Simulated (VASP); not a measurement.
Here is a VASP 6.6.1 calculation.

File INCAR:

```
PREC = Accurate ; ENCUT = 520
EDIFF = 1E-6 ; ISMEAR = -1
SIGMA = 0.1 ; LREAL = F
LASPH = T ; NELM = 100
ALGO = Normal ; ISIF = 2
LWAVE = F ; LCHARG = F
NBANDS = 18
```

Contents of KPOINTS:

```
regular mesh
0
Gamma
  10 10 13
```

The input POSCAR:

```
Re
1.0
    4.1385471129      0.0000000000      0.0000000000
   -2.0692735564      3.5840869345      0.0000000000
    0.0000000000      0.0000000000      2.5910198645
Re
3
Direct
    0.0000000000      0.0000000000      0.0000000000
    0.3333333333      0.6666666667      0.5000000000
    0.6666666667      0.3333333333      0.5000000000
```

Potentials or basis: VASP PAW LDA potentials, release 64 (Re).

Command:

```sh
$ cat potpaw_LDA.64/Re/POTCAR > POTCAR
$ mpirun -np 1 vasp_std > vasp.out
```

(1) Estimate the pressure.

(2) What does it give for the band gap on the k mesh?

## Answers

(1) 68.4 GPa.

(2) zero (an odd number of electrons rules out a gap without spin polarisation).

Caveat: the stress differs along the axes, from 65 to 70 GPa; spin-orbit coupling is left out, which moves the levels of the heavy elements.

Time and hardware: the LDA single point behind this (3 atoms in its input) took 44 s of wall time on one MPI rank of Intel Xeon 8481C. The host was shared, so the time is rough.
